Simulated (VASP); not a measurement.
# TbSbO4 (F-43m) in VASP: further runs, part 2 of 2

VASP 6.6.1. The steps go on from the part before.

### Step 4. Relaxation of cell and atoms, PBE

This run uses another cell than the first one, of 16.37 Å³/atom.

INCAR

```
ALGO     = Normal         # electronic algorithm
EDIFF    = 1E-7           # SCF threshold, eV
EDIFFG   = -0.04          # ionic threshold
ENCUT    = 600            # plane-wave cutoff, eV
GGA      = PE             # functional
GGA_COMPAT= F            
IBRION   = 2              # ionic algorithm
ISIF     = 3              # what is computed and relaxed
ISMEAR   = 0              # smearing method
LASPH    = T              # aspherical terms in the spheres
LCHARG   = F              # write CHGCAR
LMAXMIX  = 6              # l up to which the mixer works
LREAL    = F              # projectors in reciprocal space
LWAVE    = F              # write WAVECAR
NELM     = 200            # most SCF steps
NELMIN   = 4            
NSW      = 90             # ionic steps
PREC     = Accurate       # precision mode
SIGMA    = 0.1            # smearing width, eV
```

KPOINTS

```
k-points
0
Gamma
  4 4 4
```

POSCAR

```
TbSbO4
1.0
    0.0000000000      3.6618844200      3.6618844200
    3.6618844200      0.0000000000      3.6618844200
    3.6618844200      3.6618844200      0.0000000000
Tb Sb O
1 1 4
Direct
    0.0000000000      0.0000000000      0.0000000000
    0.2500000000      0.2500000000      0.2500000000
    0.6248739500      0.1253781600      0.6248739500
    0.6248739500      0.6248739500      0.1253781600
    0.6248739500      0.6248739500      0.6248739500
    0.1253781600      0.6248739500      0.6248739500
```

Command:

```
$ cat potpaw_PBE.64/Tb_3/POTCAR potpaw_PBE.64/Sb/POTCAR potpaw_PBE.64/O/POTCAR > POTCAR
$ mpirun -np 1 vasp_std > vasp.out
```

It took 3.8 min on 1 thread of Intel Xeon 8259CL, shared host; peak memory 0.29 GiB.

Results (log left out):

| Quantity | Value |
| --- | --- |
| Free energy | -27.9915 eV |
| Relaxed volume | 12.46 Å³/atom |
| Relaxed cell | a = 4.729 Å, b = 4.729 Å, c = 4.729 Å, α = 60.00°, β = 60.00°, γ = 60.00° |
| Space group after relaxing (to 0.1 Å) | F-43m (No. 216) |
| Energy gained by relaxing | 271.1 meV/atom |
| Ionic steps | 4 |
| Pressure after relaxing | 0.0 GPa |
| Largest force after relaxing | 0.040 eV/Å |
| Band gap on the k mesh | zero (bands 19 and 20 overlap by 0.53 eV) |

Forces on the atoms (eV/Å):
```
Tb   0.000  0.000  0.000
Sb   0.000  0.000  0.000
O   -0.023  0.023 -0.023
O   -0.023 -0.023  0.023
O    0.023  0.023  0.023
O    0.023 -0.023 -0.023
```

The path:
| step | energy change (eV) | largest force (eV/Å) | pressure (GPa) | volume (Å³) |
| --- | --- | --- | --- | --- |
| 1 | 0.0000 | 0.2419 | -17.23 | 98.21 |
| 2 | -1.6237 | 0.1251 | -0.74 | 75.26 |
| 3 | -1.6249 | 0.1187 | 0.03 | 74.76 |
| 4 | -1.6267 | 0.0396 | 0.01 | 74.78 |

Final structure:
```
Tb Sb O
1.0
     0.00000    3.34394    3.34394
     3.34394    0.00000    3.34394
     3.34394    3.34394    0.00000
Tb Sb O
1 1 4
Direct
  0.00000 0.00000 0.00000
  0.25000 0.25000 0.25000
  0.62631 0.12106 0.62631
  0.62631 0.62631 0.12106
  0.62631 0.62631 0.62631
  0.12106 0.62631 0.62631
```

Levels at points of the mesh, in eV from the Fermi level:
```
           k point  band 16  band 17  band 18  band 19  band 20  band 21  band 22  band 23
(0.00, 0.00, 0.00)    -0.51    -0.51    -0.24    -0.24    -0.24     0.93     0.93     0.93
(0.50, 0.00, 0.00)    -2.41    -1.77    -0.48     0.21     0.42     0.42     1.04     1.04
(0.50, 0.50, 0.00)    -2.24    -2.24    -1.69     0.29     0.29     0.41     0.41     0.64
```

Caveat: the k points lie up to 0.41 Å⁻¹ apart in the final cell, too coarse for converged energies and pressures of a metal; the volume moved by over 15 % at a fixed basis, so the end points are rough; spin-orbit coupling is left out, which moves the levels of the heavy elements; the 4f electrons are frozen in the core, so they carry no moment and show no levels; the run has no spin polarisation.

### Step 5. Single point, PBE

This run uses another cell than the first one, of 12.61 Å³/atom.

INCAR

```
PREC     = Accurate       # precision mode
ENCUT    = 600            # plane-wave cutoff, eV
EDIFF    = 1E-6           # SCF threshold, eV
ISMEAR   = 0              # smearing method
SIGMA    = 0.1            # smearing width, eV
LREAL    = F              # projectors in reciprocal space
LASPH    = T              # aspherical terms in the spheres
NELM     = 200            # most SCF steps
ALGO     = Normal         # electronic algorithm
ISIF     = 2              # what is computed and relaxed
LWAVE    = F              # write WAVECAR
LCHARG   = F              # write CHGCAR
GGA      = PE             # functional
NBANDS   = 28             # bands
GGA_COMPAT= F            
LMAXMIX  = 6              # l up to which the mixer works
```

KPOINTS

```
regular mesh
0
Gamma
  10 10 10
```

POSCAR

```
TbSbO4
1.0
    0.0000000000      3.3572841479      3.3572841479
    3.3572841479      0.0000000000      3.3572841479
    3.3572841479      3.3572841479      0.0000000000
Tb Sb O
1 1 4
Direct
    0.0000000000      0.0000000000      0.0000000000
    0.7500000000      0.7500000000      0.7500000000
    0.8807324163      0.3730891946      0.3730891946
    0.3730891946      0.3730891946      0.3730891946
    0.3730891946      0.8807324163      0.3730891946
    0.3730891946      0.3730891946      0.8807324163
```

Potentials or basis: VASP PAW PBE potentials, release 64 (Tb_3, Sb, O), 4f in core.

Command:

```
$ cat potpaw_PBE.64/Tb_3/POTCAR potpaw_PBE.64/Sb/POTCAR potpaw_PBE.64/O/POTCAR > POTCAR
$ mpirun -np 1 vasp_std > vasp.out
```

OUTCAR:

```text
PREC = Accurate
   ENCUT = 600
   EDIFF = 1E-6
   ISMEAR = 0
   LREAL = F
   LASPH = T
   NELM = 200
   ISIF = 2
   GGA = PE

 ion  position               nearest neighbor table
   1  0.000  0.000  0.000-   3 2.78   5 2.78   3 2.78   6 2.78   5 2.78   6 2.78   4 2.78   4 2.78
                             4 2.78   3 2.78   5 2.78   6 2.78   2 2.91   2 2.91   2 2.91   2 2.91
   2  0.750  0.750  0.750-   3 2.79   5 2.79   6 2.79   4 2.79   4 2.79   4 2.79   3 2.79   6 2.79
                             5 2.79   3 2.79   5 2.79   6 2.79   1 2.91   1 2.91   1 2.91   1 2.91
   3  0.881  0.373  0.373-   1 2.78   1 2.78   1 2.78   2 2.79   2 2.79   2 2.79
   4  0.373  0.373  0.373-   1 2.78   1 2.78   1 2.78   2 2.79   2 2.79   2 2.79
   5  0.373  0.881  0.373-   1 2.78   1 2.78   1 2.78   2 2.79   2 2.79   2 2.79
   6  0.373  0.373  0.881-   1 2.78   1 2.78   1 2.78   2 2.79   2 2.79   2 2.79

  LATTYP: Found a face centered cubic cell.
 ALAT       =     6.7145682958

  Lattice vectors:

 A1 = (   0.0000000000,   3.3572841479,   3.3572841479)
 A2 = (   3.3572841479,   0.0000000000,   3.3572841479)
 A3 = (   3.3572841479,   3.3572841479,   0.0000000000)

Analysis of symmetry for initial positions (statically):
=====================================================================
 Subroutine PRICEL returns:
 Original cell was already a primitive cell.

 Routine SETGRP: Setting up the symmetry group for a
 face centered cubic supercell.

 Subroutine GETGRP returns: Found 24 space group operations
 (whereof 24 operations were pure point group operations)
 out of a pool of 48 trial point group operations.

The static configuration has the point symmetry T_d .

Analysis of symmetry for dynamics (positions and initial velocities):
=====================================================================
 Subroutine PRICEL returns:
 Original cell was already a primitive cell.

 Routine SETGRP: Setting up the symmetry group for a
 face centered cubic supercell.

 Subroutine GETGRP returns: Found 24 space group operations
 (whereof 24 operations were pure point group operations)
[... 130 lines left out ...]
     AMIX_MAG =   1.60;   BMIX_MAG =  1.00
  volume/ion in A,a.u.               =      12.61        85.12
  Fermi-wavevector in a.u.,A,eV,Ry     =   1.301182  2.458877 23.035666  1.693074
  Thomas-Fermi vector in A             =   2.432332
   LORBIT       =      0    0 simple, 1 ext, 2 COOP (PROOUT), +10 PAW based schemes
   GGA     = PE    functional components
   LHFCALC =     F    Hartree Fock is set to
   AEXX    =    0.0000 exact exchange contribution
   IVDW    =     0    specifies the selected vdW correction
   LEPSILON=     F    determine dielectric tensor
   LRPA    =     F    only Hartree local field effects (RPA)
 non-spin polarized calculation
 Gauss-broadening in eV      SIGMA  =   0.10
  energy-cutoff  :      600.00
  volume of cell :       75.68
 maximum number of plane-waves:      2565
 NGX is ok and might be reduce to    40

 number of electron      37.9999998 magnetization

 Free energy of the ion-electron system (eV)
  ---------------------------------------------------
  ext. energy  EPLUGINS =         0.00000000
  ---------------------------------------------------
  free energy    TOTEN  =       -27.92343952 eV

  energy without entropy =      -27.89601185  energy(sigma->0) =      -27.90972568

 E-fermi :   5.8445     XC(G=0): -11.5282

 val. band max:        5.8355007625   @ k =  -0.1000   0.1000   0.0000
 cond. band min:       5.8545921350   @ k =  -0.4000   0.5000   0.1000
 fundamental gap:      0.0190913725
 Fermi energy:         5.8445195346

 k-point     1 :       0.0000    0.0000    0.0000
  band No.  band energies     occupation
      1     -16.9522      2.00000
      2     -16.9522      2.00000
      3     -16.9522      2.00000
      4     -13.3078      2.00000
      5     -10.5914      2.00000
      6     -10.5914      2.00000
[... 733 lines left out ...]
     27      11.9007      0.00000
     28      11.9745      0.00000

 [... further k-points ...]
[... 5 lines left out ...]
  --------------------------------------------------------------------------------------
  -------------------------------------------------------------------------------------
  Total       -0.3865264     -0.3865264     -0.3865264      0.0000000      0.0000000     -0.0000000
  in kB       -8.1826777     -8.1826777     -8.1826777      0.0000000      0.0000000     -0.0000000
  external PRESSURE =      -8.1826777 kB  Pullay stress =       0.0000000 kB

 VOLUME and BASIS-vectors are now :
 -----------------------------------------------------------------------------
  energy-cutoff  :      600.00
  volume of cell :       75.68
      direct lattice vectors                 reciprocal lattice vectors
     0.000000000  3.357284148  3.357284148    -0.148929902  0.148929902  0.148929902
     3.357284148  0.000000000  3.357284148     0.148929902 -0.148929902  0.148929902
     3.357284148  3.357284148  0.000000000     0.148929902  0.148929902 -0.148929902

 POSITION                                       TOTAL-FORCE (eV/Angst)
 -----------------------------------------------------------------------------------
      0.00000      0.00000      0.00000         0.000000      0.000000      0.000000
      5.03593      5.03593      5.03593         0.000000      0.000000      0.000000
      2.50513      4.20944      4.20944        -0.005641      0.005641      0.005641
      2.50513      2.50513      2.50513        -0.005641     -0.005641     -0.005641
      4.20944      2.50513      4.20944         0.005641     -0.005641      0.005641
      4.20944      4.20944      2.50513         0.005641      0.005641     -0.005641
 -----------------------------------------------------------------------------------
    total drift:                               -0.000002     -0.000002     -0.000002

  FREE ENERGIE OF THE ION-ELECTRON SYSTEM (eV)
  ---------------------------------------------------
  free  energy   TOTEN  =       -27.9234395170 eV

  energy  without entropy=      -27.8960118492  energy(sigma->0) =      -27.90972568
```

OSZICAR:

```text
N       E                     dE             d eps       ncg     rms          rms(c)
DAV:   1     0.273505889298E+03    0.27351E+03   -0.19784E+04  2632   0.144E+03
DAV:   2    -0.983913884612E+01   -0.28335E+03   -0.27265E+03  3296   0.340E+02
DAV:   3    -0.324983045509E+02   -0.22659E+02   -0.21991E+02  3160   0.884E+01
DAV:   4    -0.330075242091E+02   -0.50922E+00   -0.50249E+00  2956   0.137E+01
DAV:   5    -0.330186810588E+02   -0.11157E-01   -0.11151E-01  3164   0.193E+00    0.191E+01
DAV:   6    -0.308996052906E+02    0.21191E+01   -0.64844E+01  2980   0.281E+01    0.269E+01
DAV:   7    -0.279817097768E+02    0.29179E+01   -0.11839E+01  3052   0.143E+01    0.112E+01
DAV:   8    -0.281101620274E+02   -0.12845E+00   -0.27049E+00  2924   0.536E+00    0.558E+00
DAV:   9    -0.279275374910E+02    0.18262E+00   -0.10328E+00  3056   0.295E+00    0.573E-01
DAV:  10    -0.279259714969E+02    0.15660E-02   -0.23888E-02  2728   0.807E-01    0.396E-01
DAV:  11    -0.279234102180E+02    0.25613E-02   -0.87136E-03  2840   0.397E-01    0.512E-02
DAV:  12    -0.279234476187E+02   -0.37401E-04   -0.50603E-04  3220   0.950E-02    0.650E-02
DAV:  13    -0.279234405069E+02    0.71118E-05   -0.45522E-05  2940   0.237E-02    0.290E-02
DAV:  14    -0.279234404949E+02    0.12018E-07   -0.23231E-05  2724   0.245E-02    0.514E-03
DAV:  15    -0.279234395170E+02    0.97787E-06   -0.14569E-06  1328   0.667E-03
   1 F= -.27923440E+02 E0= -.27909726E+02  d E =-.274277E-01
```

It took 4.3 min on 1 thread of Intel Xeon 8259CL, shared host; peak memory 0.32 GiB.

Results:

```
Free energy            : -27.9234 eV
Pressure               : -0.8 GPa
Largest force          : 0.010 eV/Å
Band gap on the k mesh : zero (bands 19 and 20 overlap by 0.49 eV)
```

Forces on the atoms (eV/Å):
```
Tb   0.000  0.000  0.000
Sb   0.000  0.000  0.000
O   -0.006  0.006  0.006
O   -0.006 -0.006 -0.006
O    0.006 -0.006  0.006
O    0.006  0.006 -0.006
```

Levels at points of the mesh, in eV from the Fermi level:
| k point | band 16 | band 17 | band 18 | band 19 | band 20 | band 21 | band 22 | band 23 |
| --- | --- | --- | --- | --- | --- | --- | --- | --- |
| (0.00, 0.00, 0.00) | -0.51 | -0.51 | -0.23 | -0.23 | -0.23 | 0.91 | 0.91 | 0.91 |
| (0.50, 0.00, 0.00) | -2.35 | -1.76 | -0.47 | 0.24 | 0.38 | 0.38 | 1.06 | 1.06 |
| (0.50, 0.50, 0.00) | -2.21 | -2.21 | -1.70 | 0.26 | 0.26 | 0.45 | 0.45 | 0.69 |

Caveat: spin-orbit coupling is left out, which moves the levels of the heavy elements; the 4f electrons are frozen in the core, so they carry no moment and show no levels; the run has no spin polarisation. With open d or f shells a metallic result of PBE can be an artefact of self-interaction; +U or a hybrid may open a gap.

### Step 6. Relaxation of cell and atoms, PBE

INCAR

```
ALGO     = Normal         # electronic algorithm
EDIFF    = 1E-7           # SCF threshold, eV
EDIFFG   = -0.01          # ionic threshold
ENCUT    = 600            # plane-wave cutoff, eV
GGA      = PE             # functional
GGA_COMPAT= False        
IBRION   = 2              # ionic algorithm
ISIF     = 3              # what is computed and relaxed
ISMEAR   = 0              # smearing method
LASPH    = True           # aspherical terms in the spheres
LCHARG   = False          # write CHGCAR
LMAXMIX  = 6              # l up to which the mixer works
LREAL    = False          # projectors in reciprocal space
LWAVE    = False          # write WAVECAR
NELM     = 200            # most SCF steps
NELMIN   = 4            
NSW      = 100            # ionic steps
PREC     = Accurate       # precision mode
SIGMA    = 0.1            # smearing width, eV
```

KPOINTS

```
k-points
0
Gamma
  10 10 10
```

POSCAR

```
TbSbO4
1.0
    0.0000000000      3.3521735477      3.3521735477
    3.3521735477      0.0000000000      3.3521735477
    3.3521735477      3.3521735477      0.0000000000
Tb Sb O
1 1 4
Direct
    0.0000000000      0.0000000000      0.0000000000
    0.7500000000      0.7500000000      0.7500000000
    0.8796932363      0.3734355879      0.3734355879
    0.3734355879      0.3734355879      0.3734355879
    0.3734355879      0.8796932363      0.3734355879
    0.3734355879      0.3734355879      0.8796932363
```

Potentials or basis: VASP PAW PBE potentials, release 64 (Tb_3, Sb, O), 4f in core.

Command:

```
$ cat potpaw_PBE.64/Tb_3/POTCAR potpaw_PBE.64/Sb/POTCAR potpaw_PBE.64/O/POTCAR > POTCAR
$ mpirun -np 1 vasp_std > vasp.out
```

Run time: 9.4 min. Hardware: 1 thread of Intel Xeon 8259CL, shared host; peak memory 0.32 GiB.

Results (log left out):

| Quantity | Value |
| --- | --- |
| Free energy | -27.9241 eV |
| Relaxed volume | 12.52 Å³/atom |
| Relaxed cell | a = 4.737 Å, b = 4.737 Å, c = 4.737 Å, α = 60.00°, β = 60.00°, γ = 60.00° |
| Space group after relaxing (to 0.1 Å) | F-43m (No. 216) |
| Energy gained by relaxing | 0.1 meV/atom |
| Ionic steps | 4 |
| Pressure after relaxing | 0.0 GPa |
| Largest force after relaxing | 0.004 eV/Å |
| Band gap on the k mesh | zero (bands 19 and 20 overlap by 0.49 eV) |

Forces on the atoms (eV/Å):
```
Tb   0.000  0.000  0.000
Sb   0.000  0.000  0.000
O   -0.002  0.002  0.002
O   -0.002 -0.002 -0.002
O    0.002 -0.002  0.002
O    0.002  0.002 -0.002
```

The path:
```tsv
step	energy change (eV)	largest force (eV/Å)	pressure (GPa)	volume (Å³)
1	0.0000	0.0524	-0.29	75.34
2	-0.0005	0.0185	0.08	75.09
3	-0.0005	0.0164	0.11	75.08
4	-0.0006	0.0042	0.02	75.14
```

Final structure:
```cif
data_structure
_symmetry_space_group_name_H-M 'P 1'
_symmetry_Int_Tables_number 1
_cell_length_a 4.7365
_cell_length_b 4.7365
_cell_length_c 4.7365
_cell_angle_alpha 60.000
_cell_angle_beta 60.000
_cell_angle_gamma 60.000
_cell_volume 75.14
loop_
_atom_site_label
_atom_site_type_symbol
_atom_site_fract_x
_atom_site_fract_y
_atom_site_fract_z
_atom_site_occupancy
Tb1 Tb 0.00000 0.00000 0.00000 1
Sb1 Sb 0.75000 0.75000 0.75000 1
O1 O 0.88067 0.37311 0.37311 1
O2 O 0.37311 0.37311 0.37311 1
O3 O 0.37311 0.88067 0.37311 1
O4 O 0.37311 0.37311 0.88067 1
```

Levels at points of the mesh, in eV from the Fermi level:
| k point | band 17 | band 18 | band 19 | band 20 | band 21 | band 22 |
| --- | --- | --- | --- | --- | --- | --- |
| (0.00, 0.00, 0.00) | -0.51 | -0.23 | -0.23 | -0.23 | 0.92 | 0.92 |
| (0.50, 0.00, 0.00) | -1.78 | -0.48 | 0.25 | 0.39 | 0.39 | 1.07 |
| (0.50, 0.50, 0.00) | -2.24 | -1.71 | 0.26 | 0.26 | 0.45 | 0.45 |

Caveat: spin-orbit coupling is left out, which moves the levels of the heavy elements; the 4f electrons are frozen in the core, so they carry no moment and show no levels; the run has no spin polarisation.

### Step 7. The runs side by side

```tsv
task	cell	k mesh	gap on the mesh (eV)	pressure (GPa)	relaxed volume (Å³/atom)	largest force (eV/Å)
single point	a = 4.741 Å, angles 60.0°, 6 atoms, atomic positions A	4 × 4 × 4	none	-0.8	-	0.01
single point	a = 5.179 Å, angles 60.0°, 6 atoms, atomic positions B	4 × 4 × 4	none	-17.2	-	0.24
relaxation of cell and atoms	relaxed from a = 5.179 Å, angles 60.0°, 6 atoms, atomic positions B	4 × 4 × 4	none	0.0	12.46	0.04
single point	a = 4.748 Å, angles 60.0°, 6 atoms, atomic positions C	10 × 10 × 10	none	-0.8	-	0.01
relaxation of cell and atoms	relaxed from a = 4.741 Å, angles 60.0°, 6 atoms, atomic positions A	10 × 10 × 10	none	0.0	12.52	-
```

Alike in all rows: level PBE; potentials or basis VASP PAW PBE potentials, release 64 (Tb_3, Sb, O), 4f in core; no spin polarisation; cutoff (eV) 600; smearing gaussian 0.1 eV.

Caveats: some runs use coarse meshes; spin-orbit coupling is left out, which moves the levels of the heavy elements; the 4f electrons are frozen in the core, so they carry no moment and show no levels; the run has no spin polarisation; the volume moved by over 15 % at a fixed basis, so the end points are rough (at least some runs).

Total energies depend on the potentials used, so only differences within one code and one set of settings carry meaning.

The gap in the log of VASP goes by the Fermi energy; the results here count the filled bands.